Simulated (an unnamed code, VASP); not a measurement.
One calculation of CaF2, two programs

```xyz
3
Lattice="0.0000 2.7549 2.7549 2.7549 0.0000 2.7549 2.7549 2.7549 0.0000" Properties=species:S:1:pos:R:3 pbc="T T T"
Ca    0.0000    0.0000    0.0000
F     1.3775    1.3775    1.3775
F     4.1324    4.1324    4.1324
```

Alike in both runs: task single point; functional PBE; k mesh 6 × 6 × 6; no spin polarisation.

```csv
,VASP,unnamed code
version,VASP 6.6.1,unnamed code
potentials or method,"VASP PAW PBE potentials, release 64 (Ca_sv, F)","plane waves, PAW"
plane-wave cutoff (eV),600,420
occupations,"gaussian, width 0.01 eV",fixed
valence electrons in the cell,24,24
```

VASP gave:

| Item | Value |
| --- | --- |
| gap on the k mesh at the Fermi level (eV) | 7.13 |
| pressure (GPa) | 0.2 |

Question: What did the unnamed code give for the same quantities?

Answer: gap on the k mesh at the Fermi level (eV): 7.15; pressure (GPa): 0.0.

Cost of the runs:

|  | VASP | unnamed code |
| --- | --- | --- |
| wall time | not given | 0.94 s |
| run on | 1 core | 2 threads |
| processor | Intel Xeon 8259CL | Intel Xeon Platinum 8259CL (Skylake/Cascade Lake) |
| launch command | `mpirun -np 1 vasp_std > vasp.out` | `dft run input.yaml --threads 2 --pin off --max-ram 3686MiB --backend cpu --events-out ev --progress --plain --runs-dir out` |

Each time is that of a single run on a shared host, so it is rough. A run may also have computed things that aren't shown. The unnamed code was a development build.
